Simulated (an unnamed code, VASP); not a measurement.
# Ru in VASP and in the unnamed code

```
Ru
1.0
     2.49664    0.00000    0.00000
     0.00000    2.49664    0.00000
     0.00000    0.00000    2.49664
Ru
1
Direct
  0.00000 0.00000 0.00000
```

Alike in both runs: task single point; functional LDA; k mesh 14 × 14 × 14; occupations fermi-dirac, width 0.1 eV; no spin polarisation.

|  | VASP | unnamed code |
| --- | --- | --- |
| version | VASP 6.6.1 | unnamed code |
| potentials or method | VASP PAW LDA potentials, release 64 (Ru_pv), cutoff 520 eV | plane waves (420 eV) with PAW, scalar-relativistic |
| valence electrons in the cell | 14 | 16 |

|  | VASP | unnamed code | unnamed code less VASP |
| --- | --- | --- | --- |
| pressure (GPa) | -8.5 | -9.2 | -0.73 |

LDA's correlation is that of Perdew and Zunger in VASP and of Perdew and Wang (1992) in the unnamed code. VASP's potentials hold 14 valence electrons a cell and the unnamed code's 16, so a difference there can come from the potentials and not from the codes.

Cost of the runs:

- unnamed code: 0.75 s of wall time on 2 threads of an Arm Neoverse V2, started by `dft run input.yaml --threads 2 --pin off --max-ram 5120MiB --backend cpu --events-out ev --progress --plain --runs-dir out`.

Each time is that of a single run on a shared host, so it is rough. A run may also have computed things that aren't shown. The unnamed code was a development build. These times show the scale of the cost.
